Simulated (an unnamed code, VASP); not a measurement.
**One calculation of ZrO2, two programs**

```
Zr O
1.0
     7.66609    0.00000    0.00000
     0.00000    6.89558    0.00000
     0.00000    0.00000   10.85168
Zr O
16 32
Direct
  0.83043 0.12500 0.07198
  0.83043 0.12500 0.57198
  0.83043 0.62500 0.07198
  0.83043 0.62500 0.57198
  0.33043 0.12500 0.17802
  0.33043 0.12500 0.67802
  0.33043 0.62500 0.17802
  0.33043 0.62500 0.67802
  0.66957 0.37500 0.32198
  0.66957 0.37500 0.82198
  0.66957 0.87500 0.32198
  0.66957 0.87500 0.82198
  0.16957 0.37500 0.42802
  0.16957 0.37500 0.92802
  0.16957 0.87500 0.42802
  0.16957 0.87500 0.92802
  0.10998 0.12500 0.05422
  0.10998 0.12500 0.55422
  0.10998 0.62500 0.05422
  0.10998 0.62500 0.55422
  0.35664 0.37500 0.06548
  0.35664 0.37500 0.56547
  0.35664 0.87500 0.06548
  0.35664 0.87500 0.56547
  0.85664 0.37500 0.18452
  0.85664 0.37500 0.68453
  0.85664 0.87500 0.18452
  0.85664 0.87500 0.68453
  0.60998 0.12500 0.19578
  0.60998 0.12500 0.69578
  0.60998 0.62500 0.19578
  0.60998 0.62500 0.69578
  0.39002 0.37500 0.30422
  0.39002 0.37500 0.80422
  0.39002 0.87500 0.30422
  0.39002 0.87500 0.80422
  0.14336 0.12500 0.31548
  0.14336 0.12500 0.81547
  0.14336 0.62500 0.31548
  0.14336 0.62500 0.81547
  0.64336 0.12500 0.43452
  0.64336 0.12500 0.93453
  0.64336 0.62500 0.43452
  0.64336 0.62500 0.93453
  0.89002 0.37500 0.44578
  0.89002 0.37500 0.94578
  0.89002 0.87500 0.44578
  0.89002 0.87500 0.94578
```

Alike in both runs: task single point; functional PBE; k mesh 2 × 2 × 1; occupations gaussian, width 0.05 eV; no spin polarisation.

|  | VASP | unnamed code |
| --- | --- | --- |
| version | VASP 6.6.1 | unnamed code |
| potentials or method | VASP PAW PBE potentials, release 64 (Zr_sv, O), cutoff 600 eV | scalar-relativistic, plane waves, PAW |
| valence electrons in the cell | 384 | 384 |

```csv
,VASP,unnamed code,unnamed code less VASP
gap on the k mesh at the Fermi level (eV),4.23,4.23,+0.008
rms of the force components (eV/Å),0.032,0.031,-0.0007
```

Atom by atom the forces differ by 0.007 eV/Å (rms over components). The functional is the same, so the differences come from potentials, cutoffs and numerics.

The k mesh is coarse, so the values compare programs but aren't converged.

How long it took:

|  | VASP | unnamed code |
| --- | --- | --- |
| wall time | not given | 18 s |
| run on | 1 core | 4 threads |
| processor | Intel Xeon 8259CL | Arm Neoverse N1 |
| launch command | `mpirun -np 1 vasp_std > vasp.out` | `dft run input.yaml --threads 4 --pin off --max-ram 10240MiB --backend cpu --events-out ev --progress --plain --runs-dir out` |

Each run was timed once on a shared host, so it is rough. A time includes anything else that the run computed. The unnamed code was a development build.
